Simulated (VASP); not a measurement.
Input of a VASP 6.6.1 run:

File INCAR:

```
SYSTEM = Co
PREC = Accurate
ENCUT = 690
EDIFF = 1E-6
ISMEAR = -1
SIGMA = 0.1
LREAL = .FALSE.
LASPH = .TRUE.
NELM = 120
ALGO = Normal
ISIF = 2
LWAVE = .FALSE.
LCHARG = .FALSE.
GGA = PS
NBANDS = 14
GGA_COMPAT = .FALSE.
```

KPOINTS

```
regular mesh
0
G
  16 16 16
  0 0 0
```

POSCAR

```
Co
1.0
    2.2498441333      0.0000000000      0.0000000000
    0.0000000000      2.2498441333      0.0000000000
    0.0000000000      0.0000000000      2.2498441333
Co
1
Direct
    0.0000000000      0.0000000000      0.0000000000
```

Potentials or basis: VASP PAW PBE potentials, release 64 (Co_sv).

Launch:

```bash
$ cat potpaw_PBE.64/Co_sv/POTCAR > POTCAR
$ mpirun -np 1 vasp_std > vasp.out
```

(1) What does it give for the band gap on the k mesh?

(2) Predict the pressure.

Results:

(1) zero (an odd number of electrons rules out a gap without spin polarisation).

(2) -1.0 GPa.

Caveat: the PAW data sets were made with another functional, which shifts forces and pressure a little; the run has no spin polarisation.

The PBEsol single point behind this took 22 s of wall time on one MPI rank of Intel Xeon Platinum 8259CL (Skylake/Cascade Lake). The host was shared, so the time is rough.
